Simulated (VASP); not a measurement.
# Mg2Ga2O3 (Pm) in VASP: single point with PBE

Aim: the single point of Mg2Ga2O3 with PBE.

Everything below comes from runs of VASP 6.6.1. Logs are shortened: lines on timing, memory, paths and dates and some standing lists are left out, and cuts for length are marked.

### Step 1. The cell of the first run

Symmetry: Pm, No. 6, monoclinic system. Conventional cell: a = 3.244 Å, b = 6.288 Å, c = 5.276 Å, α = 90.00°, β = 107.08°, γ = 90.00°. Within 2.7 Å of Mg (site symmetry 1) lie 3 O at 1.94 to 2.13 Å and 1 Mg at 2.63 Å. Ga (site symmetry m) has 2 O at 1.83 Å within 2.4 Å. Ga (site symmetry m) has 5 O at 2.09 to 2.76 Å within 2.8 Å. Within 2.8 Å of O (site symmetry m) lie 1 Ga at 2.09 Å and 4 Mg at 2.10 to 2.13 Å and 2 O at 2.70 Å. Within 2.4 Å of O (site symmetry 1) lie 2 Ga at 1.83 to 2.11 Å and 1 Mg at 1.94 Å.

### Step 2. Single point, PBE (atoms taken out)

File INCAR:

```
SYSTEM = Mg2Ga2O3
  PREC = Accurate
  ENCUT = 600
  EDIFF = 1E-6
  ISMEAR = 0
  SIGMA = 0.15
  LREAL = .FALSE.
  LASPH = .TRUE.
  NELM = 120
  ALGO = Normal
  ISIF = 2
  LWAVE = .FALSE.
  LCHARG = .FALSE.
  GGA = PE
  NBANDS = 33
  GGA_COMPAT = .FALSE.
```

File KPOINTS:

```
Automatic mesh
0
G
  3 2 3
  0 0 0
```

File POSCAR:

```
Mg2Ga2O3
1.0
    3.2009810118      0.0000000000     -0.5275006200
    0.0000000000      6.2881778866      0.0000000000
   -0.7089328984      0.0000000000      5.2277908853
Mg Ga O
2 2 3
Direct
    0.9751624668      0.2906086851      0.2540963671
    0.9751624668      0.7093913149      0.2540963671
    0.5676689313      0.0000000000      0.6604118406
    0.3281628771      0.5000000000      0.7760809503
    0.4356435964      0.5000000000      0.1863529915
    0.7275262908      0.2303377554      0.8801057417
    0.7275262908      0.7696622446      0.8801057417
```

Potentials or basis: VASP PAW PBE potentials, release 64 (Mg, Ga_d, O).

Launch:

```
cat potpaw_PBE.64/Mg/POTCAR potpaw_PBE.64/Ga_d/POTCAR potpaw_PBE.64/O/POTCAR > POTCAR
mpirun -np 1 vasp_std > vasp.out
```

OUTCAR:

```text
SYSTEM = Mg2Ga2O3
   PREC = Accurate
   ENCUT = 600
   EDIFF = 1E-6
   ISMEAR = 0
   LREAL = .FALSE.
   LASPH = .TRUE.
   NELM = 120
   ISIF = 2
   GGA = PE

 ion  position               nearest neighbor table
   1  0.975  0.291  0.254-   6 1.94   5 2.10   5 2.13   2 2.63   4 2.96   3 3.03   4 3.06   2 3.65

   2  0.975  0.709  0.254-   7 1.94   5 2.10   5 2.13   1 2.63   4 2.96   3 3.03   4 3.06   1 3.65

   3  0.568  0.000  0.660-   6 1.83   7 1.83   1 3.03   2 3.03
   4  0.328  0.500  0.776-   5 2.09   6 2.11   7 2.11   1 2.96   2 2.96   2 3.06   1 3.06
   5  0.436  0.500  0.186-   4 2.09   2 2.10   1 2.10   2 2.13   1 2.13
   6  0.728  0.230  0.880-   3 1.83   1 1.94   4 2.11
   7  0.728  0.770  0.880-   3 1.83   2 1.94   4 2.11

  LATTYP: Found a simple monoclinic cell.
 ALAT       =     3.2441541798
 B/A-ratio  =     1.9383104311
 C/A-ratio  =     1.6261990876
 COS(beta)  =    -0.2937158169

  Lattice vectors:

 A1 = (   3.2009810118,   0.0000000000,  -0.5275006200)
 A2 = (   0.0000000000,   6.2881778866,   0.0000000000)
 A3 = (  -0.7089328984,   0.0000000000,   5.2277908853)

Analysis of symmetry for initial positions (statically):
=====================================================================
 Subroutine PRICEL returns:
 Original cell was already a primitive cell.

 Routine SETGRP: Setting up the symmetry group for a
 simple monoclinic supercell.

 Subroutine GETGRP returns: Found  2 space group operations
 (whereof  2 operations were pure point group operations)
 out of a pool of  4 trial point group operations.

The static configuration has the point symmetry C_1h.

Analysis of symmetry for dynamics (positions and initial velocities):
=====================================================================
 Subroutine PRICEL returns:
 Original cell was already a primitive cell.

 Routine SETGRP: Setting up the symmetry group for a
 simple monoclinic supercell.

 Subroutine GETGRP returns: Found  2 space group operations
 (whereof  2 operations were pure point group operations)
 out of a pool of  4 trial point group operations.

The dynamic configuration has the point symmetry C_1h.

 Subroutine INISYM returns: Found  2 space group operations
 (whereof  2 operations are pure point group operations),
 and found     1 'primitive' translations

----------------------------------------------------------------------------------------

                                     Primitive cell
[... 90 lines left out ...]
   IBRION =     -1    ionic relax: 0-MD 1-quasi-New 2-CG
   NFREE  =      0    steps in history (QN), initial steepest desc. (CG)
   ISIF   =      2    stress and relaxation
   ISYM   =      2    0-nonsym 1-usesym 2-fastsym
   POTIM  = 0.5000    time-step for ionic-motion
   TEBEG  =    0.0;   TEEND  =   0.0 temperature during run
   PSTRESS=    0.0 pullay stress
   NELECT =      48.0000    total number of electrons
   NUPDOWN=      -1.0000    fix difference up-down
   EMIN   =  10.00;   EMAX   =-10.00  energy-range for DOS
   EFERMI =   0.00;   METHOD = LEGACY
   ISMEAR =     0;   SIGMA  =   0.15  broadening in eV -4-tet -1-fermi 0-gaus
   EFERMI_NEDOS =   21; number of points for ismear=-14 and -15
   IALGO  =     38    algorithm
   IMIX   =      4    mixing-type and parameters
     AMIX     =   0.40;   BMIX     =  1.00
     AMIX_MAG =   1.60;   BMIX_MAG =  1.00
  volume/ion in A,a.u.               =      14.70        99.18
  Fermi-wavevector in a.u.,A,eV,Ry     =   1.269750  2.399480 21.936211  1.612266
  Thomas-Fermi vector in A             =   2.402775
   LORBIT       =      0    0 simple, 1 ext, 2 COOP (PROOUT), +10 PAW based schemes
   GGA     = PE    functional components
   LHFCALC =     F    Hartree Fock is set to
   AEXX    =    0.0000 exact exchange contribution
   IVDW    =     0    specifies the selected vdW correction
   LEPSILON=     F    determine dielectric tensor
   LRPA    =     F    only Hartree local field effects (RPA)
 non-spin polarized calculation
 Gauss-broadening in eV      SIGMA  =   0.15
  energy-cutoff  :      600.00
  volume of cell :      102.88
 maximum number of plane-waves:      3454
 NGX is ok and might be reduce to    28

 number of electron      48.0000007 magnetization

 Free energy of the ion-electron system (eV)
  ---------------------------------------------------
  ext. energy  EPLUGINS =         0.00000000
  ---------------------------------------------------
  free energy    TOTEN  =       -33.89055104 eV

  energy without entropy =      -33.89055104  energy(sigma->0) =      -33.89055104

 E-fermi :   4.0355     XC(G=0):  -9.8496

 val. band max:        3.3682303834   @ k =   0.3333   0.5000   0.3333
 cond. band min:       4.6875484591   @ k =   0.0000   0.0000   0.0000
 fundamental gap:      1.3193180757
 Fermi energy:         4.0355347345

 k-point     1 :       0.0000    0.0000    0.0000
  band No.  band energies     occupation
      1     -15.4480      2.00000
      2     -14.8344      2.00000
      3     -14.5875      2.00000
      4     -11.1197      2.00000
      5     -11.0383      2.00000
      6     -11.0330      2.00000
[... 349 lines left out ...]
     32      10.7586      0.00000
     33      11.4872      0.00000

------------------------ aborting loop because EDIFF is reached ----------------------------------------

  FORCE on cell =-STRESS in cart. coord.  units (eV):
  Direction    XX          YY          ZZ          XY          YZ          ZX
  --------------------------------------------------------------------------------------
  -------------------------------------------------------------------------------------
  Total       -0.2631327     -0.0275530      0.0178032      0.0000000      0.0000000     -0.0571341
  in kB       -4.0980257     -0.4291100      0.2772666      0.0000000      0.0000000     -0.8898052
  external PRESSURE =      -1.4166230 kB  Pullay stress =       0.0000000 kB

 VOLUME and BASIS-vectors are now :
 -----------------------------------------------------------------------------
  energy-cutoff  :      600.00
  volume of cell :      102.88
      direct lattice vectors                 reciprocal lattice vectors
     3.200981012  0.000000000 -0.527500620     0.319545229  0.000000000  0.043333050
     0.000000000  6.288177887  0.000000000     0.000000000  0.159028580  0.000000000
    -0.708932898  0.000000000  5.227790885     0.032243123  0.000000000  0.195657828

 POSITION                                       TOTAL-FORCE (eV/Angst)
 -----------------------------------------------------------------------------------
      2.94134      1.82740      0.81396         0.006116      0.025866     -0.011365
      2.94134      4.46078      0.81396         0.006116     -0.025866     -0.011365
      1.34891      0.00000      3.15305        -0.040905      0.000000     -0.111884
      0.50025      3.14409      3.88408        -0.035854      0.000000     -0.059798
      1.26238      3.14409      0.74441         0.009784      0.000000      0.065481
      1.70486      1.44840      4.21724         0.027371      0.028037      0.064466
      1.70486      4.83977      4.21724         0.027371     -0.028037      0.064466
 -----------------------------------------------------------------------------------
    total drift:                               -0.000329     -0.000000     -0.000721

  FREE ENERGIE OF THE ION-ELECTRON SYSTEM (eV)
  ---------------------------------------------------
  free  energy   TOTEN  =       -33.8905510420 eV

  energy  without entropy=      -33.8905510420  energy(sigma->0) =      -33.89055104
```

Wall time 62 s (1 thread of Intel Xeon 8481C, shared host); peak memory 0.24 GiB.

Results:

```yaml
Free_energy: -33.8906 eV
Pressure: -0.1 GPa
Largest_force: 0.119 eV/Å
Band_gap_on_the_k_mesh: 1.32 eV (least direct gap 1.72 eV)
```

Forces on the atoms (eV/Å):
```
Mg   0.006  0.026 -0.011
Mg   0.006 -0.026 -0.011
Ga  -0.041  0.000 -0.112
Ga  -0.036  0.000 -0.060
O    0.010  0.000  0.065
O    0.027  0.028  0.064
O    0.027 -0.028  0.064
```

Stress tensor (GPa, compression positive):
```
-0.41  0.00 -0.09
 0.00 -0.04  0.00
-0.09  0.00  0.03
```

Caveat: the k points lie up to 0.68 Å⁻¹ apart; the cell differs from its parent crystal (atoms taken out). A k mesh can miss the band edges.
